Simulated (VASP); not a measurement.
The system is GeSe5.

```
CELL_PARAMETERS angstrom
0.00000 4.31870 4.31870
4.31870 0.00000 4.31870
4.31870 4.31870 0.00000
ATOMIC_POSITIONS crystal
Ge 0.00000 0.00000 0.00000
Se 0.25000 0.25000 0.25000
Se 0.12500 0.62500 0.62500
Se 0.62500 0.62500 0.62500
Se 0.62500 0.12500 0.62500
Se 0.62500 0.62500 0.12500
```

The cell was generated, and may not be a known phase.

| Item | Value |
| --- | --- |
| Program | VASP 6.6.1 |
| Task | relaxation of cell and atoms |
| Functional | PBE |
| Potentials or basis | VASP PAW PBE potentials, release 64 (Ge_d, Se) |
| Cutoff | 500 eV |
| k mesh | 3 × 3 × 3 |
| Occupations | gaussian, width 0.2 eV |
| Spin | no spin polarisation |

At the start: pressure -7.3 GPa; volume 26.85 Å³/atom.

Task: Where does the relaxation end?

Result: Over 6 steps the energy falls by 164.6 meV/atom and the volume is 22.00 Å³/atom (-18.0 %); space group F-43m (No. 216, to 0.1 Å) before and after.

Step by step:
```tsv
step	energy change (eV)	largest force (eV/Å)	pressure (GPa)	volume (Å³)
1	0.0000	0.2711	-7.31	161.10
2	-0.8672	0.5245	-1.62	134.21
3	-0.8920	0.5515	0.15	129.97
4	-0.9463	0.4120	0.40	129.43
5	-0.9801	0.0413	1.04	128.69
6	-0.9873	0.0085	-0.39	132.02
```

Final structure:
```
Ge Se
1.0
     0.00000    4.04148    4.04148
     4.04148    0.00000    4.04148
     4.04148    4.04148    0.00000
Ge Se
1 5
Direct
  0.00000 0.00000 0.00000
  0.25000 0.25000 0.25000
  0.14433 0.61856 0.61856
  0.61856 0.61856 0.61856
  0.61856 0.14433 0.61856
  0.61856 0.61856 0.14433
```

Caveat: the k points lie up to 0.45 Å⁻¹ apart in the final cell, too coarse for converged energies and pressures of a metal; the volume moved by over 15 % at a fixed basis, so the end points are rough.

Run time: the PBE cell relaxation behind this (6 atoms in its input) took 3.1 min of wall time on one MPI rank of Intel Xeon (Emerald Rapids). The command was `mpirun -np 1 vasp_std > vasp.out`. The host was shared with other jobs, which can slow a run.
